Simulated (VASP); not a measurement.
A run of VASP 6.6.1 is set up as follows.

The input INCAR:

```
PREC = Accurate
ENCUT = 600
EDIFF = 1E-6
ISMEAR = 0
SIGMA = 0.2
LREAL = F
LASPH = T
NELM = 120
ALGO = Normal
ISIF = 2
LWAVE = F
LCHARG = F
GGA = PE
NBANDS = 18
GGA_COMPAT = F
```

The input KPOINTS:

```
Automatic mesh
0
Gamma
  4 4 4
```

The input POSCAR:

```
Be6S
1.0
    5.0470227562      0.0000000000      0.0000000000
    0.0000000000      5.0470227562      0.0000000000
    0.0000000000      0.0000000000      5.0470227562
Be S
6 1
Direct
    0.1996788092      0.5000000000      0.5000000000
    0.5000000000      0.1996788092      0.5000000000
    0.8003211908      0.5000000000      0.5000000000
    0.5000000000      0.8003211908      0.5000000000
    0.5000000000      0.5000000000      0.1996788092
    0.5000000000      0.5000000000      0.8003211908
    0.0000000000      0.0000000000      0.0000000000
```

Potentials or basis: VASP PAW PBE potentials, release 64 (Be, S).

Launch:

```sh
$ cat potpaw_PBE.64/Be/POTCAR potpaw_PBE.64/S/POTCAR > POTCAR
$ mpirun -np 1 vasp_std > vasp.out
```

Q: Predict the band gap on the k mesh.

A: Zero (bands 9 and 10 overlap by 1.49 eV).

Q: What does it give for the pressure?

A: 0.1 GPa.

Forces in eV/Å, atoms in the order of the input:
```
Be  -0.012  0.000  0.000
Be   0.000 -0.012  0.000
Be   0.012  0.000  0.000
Be   0.000  0.012  0.000
Be   0.000  0.000 -0.012
Be   0.000  0.000  0.012
S    0.000  0.000  0.000
```

Timing: the PBE single point behind this (7 atoms in its input) needed 38 s (wall time) on one MPI rank of Intel Xeon (Emerald Rapids). The host was shared with other jobs.
